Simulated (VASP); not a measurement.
Here is a VASP 6.6.1 calculation.

POSCAR

```
BiRu
1.0
    4.0775570000      0.0000000000      0.0000000000
   -2.0387780000      3.5312700000      0.0000000000
    0.0000000000      0.0000000000      5.6402550000
Ru Bi
2 2
Direct
    0.0000000000      0.0000000000      0.0000000000
    0.0000000000      0.0000000000      0.5000000000
    0.3333300000      0.6666700000      0.2500000000
    0.6666600000      0.3333300000      0.7500000000
```

File INCAR.step1:

```
  ALGO = Normal
  EDIFF = 1E-5
  ENCUT = 400
  GGA = PE
  GGA_COMPAT = F
  ISIF = 2
  ISMEAR = -1
  LASPH = T
  LREAL = F
  LWAVE = T
  NBANDS = 37
  NELM = 120
  PREC = Accurate
  SIGMA = 0.1
```

The input INCAR.step2:

```
  ALGO = Normal
  EDIFF = 1E-6
  ENCUT = 400
  GGA = PE
  GGA_COMPAT = F
  HFSCREEN = 0.2079
  ISIF = 2
  ISMEAR = -1
  ISTART = 1
  LASPH = T
  LCHARG = T
  LELF = T
  LHFCALC = T
  LREAL = F
  LVHAR = T
  LWAVE = F
  NBANDS = 37
  NELM = 120
  PREC = Accurate
  PRECFOCK = Normal
  SIGMA = 0.1
```

Contents of KPOINTS:

```
k-points
0
Gamma
  3 3 2
```

Potentials or basis: VASP PAW PBE potentials, release 64 (Ru_pv, Bi_d).

Launch:

```bash
$ cat potpaw_PBE.64/Ru_pv/POTCAR potpaw_PBE.64/Bi_d/POTCAR > POTCAR
$ cp INCAR.step1 INCAR
$ mpirun -np 1 vasp_std > vasp.out
$ cp INCAR.step2 INCAR
$ mpirun -np 1 vasp_std > vasp.out
```

(1) Predict the pressure.

(2) Predict the band gap on the k mesh.

Results:

(1) 1.9 GPa.

(2) zero (bands 29 and 30 overlap by 2.07 eV).

Caveat: the k points lie up to 0.59 Å⁻¹ apart, too coarse for converged energies and pressures of a metal; the PAW data sets were made with another functional, which shifts forces and pressure a little; spin-orbit coupling is left out, which moves the levels of the heavy elements.

The HSE06 single point behind this (4 atoms in its input) needed 23 min of wall time on one MPI rank of AMD EPYC 7R13 (Zen 3). The host was shared, so the time is rough.
